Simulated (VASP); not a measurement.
Crystal: SiO2.

```xyz
6
Lattice="4.1667 0.0000 0.0000 0.0000 4.1667 0.0000 0.0000 0.0000 2.6645" Properties=species:S:1:pos:R:3 pbc="T T T"
Si    0.0000    0.0000    0.0000
Si    2.0833    2.0833    1.3322
O     1.2719    1.2719    0.0000
O     0.8114    3.3553    1.3322
O     2.8948    2.8948    0.0000
O     3.3553    0.8114    1.3322
```

Base run:

```yaml
Program: VASP 6.6.1
Functional: r2SCAN
Potentials_or_basis: VASP PAW PBE potentials, release 64 (Si, O)
Cutoff: 580 eV
k_mesh: 7 × 7 × 11
Occupations: fermi-dirac, width 0.02 eV
Spin: no spin polarisation
```

Its results: band gap on the k mesh 6.66 eV; pressure 3.1 GPa; largest force 0.059 eV/Å.

Question: The run is repeated on the same cell with these changes: functional from r2SCAN to PBEsol; cutoff from 580 eV to 520 eV. What comes out?

Answer: Band gap on the k mesh 5.66 eV; pressure 6.4 GPa; largest force 0.008 eV/Å.

Caveats: the cell stands under pressure; the PAW data sets were made with another functional, which shifts forces and pressure a little.

A k mesh can miss the band edges.

Time and hardware: of two timed runs behind this (inputs of 6 atoms), the shorter needed 83 s of wall time and the longer 8.6 min, on one MPI rank of Intel Xeon 8481C. Launch command: `mpirun -np 1 vasp_std > vasp.out`. The hosts were shared with other jobs, which can slow a run.
